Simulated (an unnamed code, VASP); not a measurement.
**One calculation of K, two programs**

```
K
1.0
     4.67361    0.00000    0.00000
    -2.33681    4.04747    0.00000
     0.00000    0.00000   14.90894
K
4
Direct
  0.00000 0.00000 0.00000
  0.33333 0.66667 0.25000
  0.00000 0.00000 0.50000
  0.66667 0.33333 0.75000
```

Alike in both runs: functional PBE; k mesh 6 × 6 × 2; occupations gaussian, width 0.1 eV; no spin polarisation.

The unnamed code relaxed the structure, and its values are those at the end. VASP's run is a single point on that final structure, the one shown.

|  | VASP | unnamed code |
| --- | --- | --- |
| version | VASP 6.6.1 | unnamed code |
| potentials or method | VASP PAW PBE potentials, release 64 (K_sv) | scalar-relativistic, plane waves, PAW |
| plane-wave cutoff (eV) | 520 | 420 |
| valence electrons in the cell | 36 | 36 |

```tsv
	VASP	unnamed code	unnamed code less VASP
gap on the k mesh at the Fermi level (eV)	none	none	-
pressure (GPa)	0.2	0.2	+0.01
```

A gap of «none» marks a metal or a gap that the smearing closes.

Cost of the runs:

- unnamed code: 24 s of wall time on 1 thread of an Arm Neoverse V2, started by `dft run input.yaml --threads 1 --pin off --max-ram 2560MiB --backend cpu --events-out ev --progress --plain --runs-dir out`.

Each run was timed once on a shared host, so it is rough. The unnamed code's time covers its whole relaxation, of 11 steps. The unnamed code was a development build. These times show the scale of the cost.
